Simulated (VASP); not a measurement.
Input of a VASP 6.6.1 run:

INCAR

```
SYSTEM = W16N
PREC = Accurate
ENCUT = 520
EDIFF = 1E-7
ISMEAR = 0
SIGMA = 0.15
LREAL = Auto
LASPH = .TRUE.
NELM = 80
ALGO = Normal
ISIF = 2
LWAVE = .FALSE.
LCHARG = .FALSE.
GGA = PE
NBANDS = 128
```

Contents of KPOINTS:

```
regular mesh
0
G
  3 3 3
  0 0 0
```

Contents of POSCAR:

```
W16N
1.0
    6.3200000000      0.0000000000      0.0000000000
    0.0000000000      6.3200000000      0.0000000000
    0.0000000000      0.0000000000      6.3200000000
W N
16 1
Direct
    0.0045036568     -0.0009565006     -0.0003957363
    0.4927084157     -0.0238249141     -0.0004006181
    0.0045032212      0.5007920295     -0.0003959333
    0.0075662786     -0.0031033790      0.4995965222
    0.2455138737      0.2499191702      0.2504771844
    0.4927055944      0.5236619650     -0.0003998125
    0.4993991509     -0.0028012033      0.4995953004
    0.7572637407      0.2499187977      0.2731659517
    0.0075660172      0.5029382094      0.4995966904
    0.2424228089      0.7499173041      0.2526712489
    0.2455123066      0.2499193393      0.7487203963
    0.4993998365      0.5026368691      0.4995955131
    0.7506309332      0.7499169623      0.2523506162
    0.7572530708      0.2499177981      0.7260354475
    0.2424216560      0.7499172209      0.7465220748
    0.7506338205      0.7499167687      0.7468460217
    0.6246758181      0.2499204627     -0.0003908674
```

Potentials or basis: VASP PAW PBE potentials, release 64 (W_sv, N).

Command:

```bash
$ cat potpaw_PBE.64/W_sv/POTCAR potpaw_PBE.64/N/POTCAR > POTCAR
$ mpirun -np 1 vasp_std > vasp.out
```

Question: Estimate the pressure.

Answer: 20.1 GPa.

Question: What does it give for the largest force?

Answer: 0.103 eV/Å.

Question: Estimate the band gap on the k mesh.

Answer: Zero (an odd number of electrons rules out a gap without spin polarisation).

Stress tensor (GPa, compression positive):
```
18.06  0.00  0.00
 0.00 21.12  0.00
 0.00  0.00 21.06
```

Caveat: spin-orbit coupling is left out, which moves the levels of the heavy elements.

Cost: the PBE single point behind this (17 atoms in its input) took 8.1 min (wall time) on one MPI rank of Intel Xeon Platinum 8488C (Sapphire Rapids). The host was shared, so the time is rough.
